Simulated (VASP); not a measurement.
Write the native input for VASP 6.6.1 that does the following.

```yaml
Task: single point
Functional: LDA
Potentials_or_basis: VASP PAW LDA potentials, release 64 (C)
Cutoff: 600 eV
k_mesh: 12 × 12 × 12
Occupations: gaussian, width 0.02 eV
Spin: no spin polarisation
Dipole_correction: no
Further_INCAR_settings: ALGO = Normal; EDIFF = 1e-06; NBANDS = 11
```

The structure of C lies in POSCAR:

```
C
1.0
    0.0000000000      1.7657234628      1.7657234628
    1.7657234628      0.0000000000      1.7657234628
    1.7657234628      1.7657234628      0.0000000000
C
2
Direct
    0.0000000000      0.0000000000      0.0000000000
    0.2500000000      0.2500000000      0.2500000000
```

One way to write it, as run:

INCAR

```
SYSTEM = C
PREC = Accurate
ENCUT = 600
EDIFF = 1E-6
ISMEAR = 0
SIGMA = 0.02
LREAL = .FALSE.
LASPH = .TRUE.
NELM = 120
ALGO = Normal
ISIF = 2
LWAVE = .FALSE.
LCHARG = .FALSE.
GGA = CA
NBANDS = 11
GGA_COMPAT = .FALSE.
```

KPOINTS

```
Automatic mesh
0
G
  12 12 12
  0 0 0
```

Potentials or basis: VASP PAW LDA potentials, release 64 (C).

Command:

```bash
$ cat potpaw_LDA.64/C/POTCAR > POTCAR
$ mpirun -np 1 vasp_std > vasp.out
```

It gave:

```
Pressure               : 0.9 GPa
Band gap on the k mesh : 4.20 eV (least direct gap 5.63 eV)
```

Run time: 7.9 s on 1 thread of Intel Xeon 8481C, on a shared host, peak memory 0.11 GiB.
